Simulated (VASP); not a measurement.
# Na (Im-3m) in VASP: band structure with r2SCAN

Aim: the band structure of Na with r2SCAN.

All numbers are computed with VASP 6.6.1; they aren't measurements. Logs are shortened: lines on timing, memory, paths and dates and some standing lists are left out, and cuts for length are marked.

### 1 The cell of the first run

The structure is cubic, space group Im-3m (No. 229). The conventional cell has a = 4.282 Å, b = 4.282 Å, c = 4.282 Å, α = 90.00°, β = 90.00°, γ = 90.00°. Within 4.9 Å of Na (site symmetry m-3m) lie 14 Na at 3.71 to 4.28 Å.

### 2 Band structure, r2SCAN

Input file INCAR:

```
ALGO = Normal ; EDIFF = 1E-6
ENCUT = 520 ; GGA_COMPAT = False
ISMEAR = 2 ; LASPH = True
LCHARG = False ; LMIXTAU = True
LREAL = False ; LWAVE = False
METAGGA = R2SCAN ; NBANDS = 28
NELM = 120 ; PREC = Accurate
SIGMA = 0.05
```

Input file KPOINTS:

```
Automatic mesh
0
Gamma
  20 20 20
  0 0 0
```

Input file KPOINTS_OPT:

```
path GHNGPH,PN
12
line-mode
reciprocal
 0.0000000000  0.0000000000  0.0000000000  G
 0.5000000000 -0.5000000000  0.5000000000  H

 0.5000000000 -0.5000000000  0.5000000000  H
 0.0000000000  0.0000000000  0.5000000000  N

 0.0000000000  0.0000000000  0.5000000000  N
 0.0000000000  0.0000000000  0.0000000000  G

 0.0000000000  0.0000000000  0.0000000000  G
 0.2500000000  0.2500000000  0.2500000000  P

 0.2500000000  0.2500000000  0.2500000000  P
 0.5000000000 -0.5000000000  0.5000000000  H

 0.2500000000  0.2500000000  0.2500000000  P
 0.0000000000  0.0000000000  0.5000000000  N
```

Input file POSCAR:

```
Na
1.0
   -2.1410000000      2.1410000000      2.1410000000
    2.1410000000     -2.1410000000      2.1410000000
    2.1410000000      2.1410000000     -2.1410000000
Na
1
Direct
    0.0000000000      0.0000000000      0.0000000000
```

Potentials or basis: VASP PAW PBE potentials, release 64 (Na_pv).

On the command line:

```sh
cat potpaw_PBE.64/Na_pv/POTCAR > POTCAR
mpirun -np 1 vasp_std > vasp.out
```

OUTCAR:

```text
EDIFF = 1E-6
   ENCUT = 520
   ISMEAR = 2
   LASPH = True
   LREAL = False
   METAGGA = R2SCAN
   NELM = 120
   PREC = Accurate

 ion  position               nearest neighbor table
   1  0.000  0.000  0.000-

  LATTYP: Found a body centered cubic cell.
 ALAT       =     4.2820000000

  Lattice vectors:

 A1 = (  -2.1410000000,   2.1410000000,   2.1410000000)
 A2 = (   2.1410000000,  -2.1410000000,   2.1410000000)
 A3 = (   2.1410000000,   2.1410000000,  -2.1410000000)

Analysis of symmetry for initial positions (statically):
=====================================================================
 Subroutine PRICEL returns:
 Original cell was already a primitive cell.

 Routine SETGRP: Setting up the symmetry group for a
 body centered cubic supercell.

 Subroutine GETGRP returns: Found 48 space group operations
 (whereof 48 operations were pure point group operations)
 out of a pool of 48 trial point group operations.

The static configuration has the point symmetry O_h .

Analysis of symmetry for dynamics (positions and initial velocities):
=====================================================================
 Subroutine PRICEL returns:
 Original cell was already a primitive cell.

 Routine SETGRP: Setting up the symmetry group for a
 body centered cubic supercell.

 Subroutine GETGRP returns: Found 48 space group operations
 (whereof 48 operations were pure point group operations)
 out of a pool of 48 trial point group operations.

The dynamic configuration has the point symmetry O_h .

 Subroutine INISYM returns: Found 48 space group operations
 (whereof 48 operations are pure point group operations),
 and found     1 'primitive' translations

----------------------------------------------------------------------------------------

                                     Primitive cell

  volume of cell :      39.2564

  direct lattice vectors                    reciprocal lattice vectors
    -2.141000000  2.141000000  2.141000000     0.000000000  0.233535731  0.233535731
     2.141000000 -2.141000000  2.141000000     0.233535731  0.000000000  0.233535731
     2.141000000  2.141000000 -2.141000000     0.233535731  0.233535731  0.000000000

  length of vectors
     3.708320779  3.708320779  3.708320779     0.330269398  0.330269398  0.330269398

  position of ions in fractional coordinates (direct lattice)
     0.000000000  0.000000000  0.000000000

  ion indices of the primitive-cell ions
   primitive index   ion index
                 1           1
[... 85 lines left out ...]
   NELECT =       7.0000    total number of electrons
   NUPDOWN=      -1.0000    fix difference up-down
   EMIN   =  10.00;   EMAX   =-10.00  energy-range for DOS
   EFERMI =   0.00;   METHOD = LEGACY
   ISMEAR =     2;   SIGMA  =   0.05  broadening in eV -4-tet -1-fermi 0-gaus
   EFERMI_NEDOS =   21; number of points for ismear=-14 and -15
   IALGO  =     38    algorithm
   IMIX   =      4    mixing-type and parameters
     AMIX     =   0.40;   BMIX     =  1.00
     AMIX_MAG =   1.60;   BMIX_MAG =  1.00
  volume/ion in A,a.u.               =      39.26       264.91
  Fermi-wavevector in a.u.,A,eV,Ry     =   0.921448  1.741284 11.552251  0.849066
  Thomas-Fermi vector in A             =   2.046866
   LORBIT       =      0    0 simple, 1 ext, 2 COOP (PROOUT), +10 PAW based schemes
   METAGGA = R2SCAN    functional components
   LHFCALC =     F    Hartree Fock is set to
   AEXX    =    0.0000 exact exchange contribution
   IVDW    =     0    specifies the selected vdW correction
   LEPSILON=     F    determine dielectric tensor
   LRPA    =     F    only Hartree local field effects (RPA)

   CSHIFT  =0.1000    complex shift for real part using Kramers Kronig

   OMEGAMAX=  -1.0    maximum frequency
 non-spin polarized calculation
 Methfessel and Paxton  Order N= 2 SIGMA  =   0.05
  energy-cutoff  :      520.00
  volume of cell :       39.26
 maximum number of plane-waves:      1088
   NGX = 13   NGY = 13   NGZ = 13

 number of electron       7.0000011 magnetization

 Free energy of the ion-electron system (eV)
  ---------------------------------------------------
  ext. energy  EPLUGINS =         0.00000000
  ---------------------------------------------------
  free energy    TOTEN  =        -3.55365406 eV

  energy without entropy =       -3.55362889  energy(sigma->0) =       -3.55364777

 E-fermi :   0.1787     XC(G=0):  -6.7554

 val. band max:        0.1640776400   @ k =  -0.3000   0.4000   0.2000
 cond. band min:       0.1961631475   @ k =   0.3500   0.1000   0.0500
 fundamental gap:      0.0320855075
 Fermi energy:         0.1787246406

 k-point     1 :       0.0000    0.0000    0.0000
  band No.  band energies     occupation
      1     -25.8709      2.00000
      2     -25.8709      2.00000
      3     -25.8709      2.00000
      4      -3.1755      2.00000
      5      12.2371      0.00000
      6      12.2371      0.00000
      7      12.2372      0.00000
      8      13.4109      0.00000
      9      13.4109      0.00000
     10      14.0049      0.00000
     11      14.0049      0.00000
     12      14.0050      0.00000
     13      14.6578      0.00000
     14      14.6578      0.00000
[... 401 lines left out ...]
      2     -25.8776      2.00000
      3     -25.8718      2.00000
      4      -1.4361      2.00000
      5       5.3572      0.00000
      6       7.8535      0.00000
      7       9.8590      0.00000
      8      11.3017      0.00000
      9      13.0460      0.00000
     10      14.3177      0.00000
     11      16.8954      0.00000
     12      18.0904      0.00000
     13      19.2006      0.00000
     14      20.5892      0.00000
     15      22.2921      0.00000

 [... further k-points ...]

 [bands above 15 left out]

------------------------ aborting loop because EDIFF is reached ----------------------------------------

  FORCE on cell =-STRESS in cart. coord.  units (eV):
  Direction    XX          YY          ZZ          XY          YZ          ZX
  --------------------------------------------------------------------------------------
  -------------------------------------------------------------------------------------
  Total       -0.0815586     -0.0815586     -0.0815586      0.0000000      0.0000000      0.0000000
  in kB       -3.3286651     -3.3286651     -3.3286651      0.0000000      0.0000000      0.0000000
  external PRESSURE =      -3.3286651 kB  Pullay stress =       0.0000000 kB

 VOLUME and BASIS-vectors are now :
 -----------------------------------------------------------------------------
  energy-cutoff  :      520.00
  volume of cell :       39.26
      direct lattice vectors                 reciprocal lattice vectors
    -2.141000000  2.141000000  2.141000000     0.000000000  0.233535731  0.233535731
     2.141000000 -2.141000000  2.141000000     0.233535731  0.000000000  0.233535731
     2.141000000  2.141000000 -2.141000000     0.233535731  0.233535731  0.000000000

 POSITION                                       TOTAL-FORCE (eV/Angst)
 -----------------------------------------------------------------------------------
      0.00000      0.00000      0.00000        -0.000000      0.000000      0.000000
 -----------------------------------------------------------------------------------
    total drift:                               -0.000000     -0.000000     -0.000000

  FREE ENERGIE OF THE ION-ELECTRON SYSTEM (eV)
  ---------------------------------------------------
  free  energy   TOTEN  =        -3.5536540582 eV

  energy  without entropy=       -3.5536288934  energy(sigma->0) =       -3.55364777
```

It took 10 min on 1 thread of Intel Xeon 6975P-C (Granite Rapids), shared host; peak memory 0.42 GiB.

Results:

```
Free energy             : -3.5537 eV
Pressure                : -0.3 GPa
Band gap along the path : zero within the smearing
```

Levels at the corners of the path, in eV from the Fermi level:
```
point  band 1  band 2  band 3  band 4  band 5  band 6  band 7
    Γ  -26.05  -26.05  -26.05   -3.36   12.06   12.06   12.06
    H  -26.07  -26.07  -26.07    4.62    4.62    5.11    5.11
    H  -26.07  -26.07  -26.07    4.62    4.62    5.11    5.11
    N  -26.08  -26.06  -26.05    0.72    1.38    8.44    9.64
    N  -26.08  -26.06  -26.05    0.72    1.38    8.44    9.64
    Γ  -26.05  -26.05  -26.05   -3.36   12.06   12.06   12.06
    Γ  -26.05  -26.05  -26.05   -3.36   12.06   12.06   12.06
    P  -26.06  -26.06  -26.06    2.78    2.78    2.78    4.88
    P  -26.06  -26.06  -26.06    2.78    2.78    2.78    4.88
    H  -26.07  -26.07  -26.07    4.62    4.62    5.11    5.11
    P  -26.06  -26.06  -26.06    2.78    2.78    2.78    4.88
    N  -26.08  -26.06  -26.05    0.72    1.38    8.44    9.64
```

Caveat: the PAW data sets were made with another functional, which shifts forces and pressure a little.
